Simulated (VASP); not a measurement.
**NbC2: single point with PBE**

NbC2:

```
Nb C
1.0
     3.82731    0.00000    0.00000
    -1.91365    3.31455    0.00000
     0.00000    0.00000    5.72661
Nb C
2 4
Direct
  0.33333 0.66667 0.25000
  0.66667 0.33333 0.75000
  0.33333 0.66667 0.63302
  0.66667 0.33333 0.13302
  0.33333 0.66667 0.86698
  0.66667 0.33333 0.36698
```

The cell was generated, and may not be a known phase.

```json
{"Program": "VASP 6.6.1", "Task": "single point", "Functional": "PBE", "Potentials or basis": "VASP PAW PBE potentials, release 64 (Nb_sv, C)", "Cutoff": "520 eV", "k mesh": "12 × 12 × 8", "Occupations": "gaussian, width 0.1 eV", "Spin": "no spin polarisation", "Dipole correction": "no", "Further INCAR settings": "ALGO = Normal; EDIFF = 1e-07; NBANDS = 30"}
```

| Item | Value |
| --- | --- |
| Pressure | -0.1 GPa |
| Largest force | 0.099 eV/Å |
| Band gap on the k mesh | zero (bands 21 and 22 overlap by 1.86 eV) |

Forces in eV/Å, atoms in the order of the input:
```
Nb   0.000  0.000  0.000
Nb   0.000  0.000  0.000
C    0.000  0.000 -0.099
C    0.000  0.000 -0.099
C    0.000  0.000  0.099
C    0.000  0.000  0.099
```

Stress tensor (GPa, compression positive):
```
-0.14  0.00  0.00
 0.00 -0.14  0.00
 0.00  0.00  0.07
```

Levels at points of the mesh, in eV from the Fermi level:
| k point | band 19 | band 20 | band 21 | band 22 | band 23 | band 24 |
| --- | --- | --- | --- | --- | --- | --- |
| (0.00, 0.00, 0.00) | -2.96 | -2.96 | 0.45 | 0.76 | 0.76 | 3.15 |
| (0.50, 0.00, 0.00) | -3.91 | -1.34 | -0.43 | 0.37 | 0.81 | 0.97 |
| (0.00, 0.00, 0.50) | -0.93 | -0.93 | -0.93 | -0.93 | 1.66 | 1.66 |
| (0.50, 0.00, 0.50) | -1.30 | -1.30 | -0.31 | -0.31 | 0.29 | 0.29 |

Run time: 2 min on 1 thread of Intel(R) Xeon(R) 6975P-C (Granite Rapids), with other jobs on the host, peak memory 0.3 GiB.
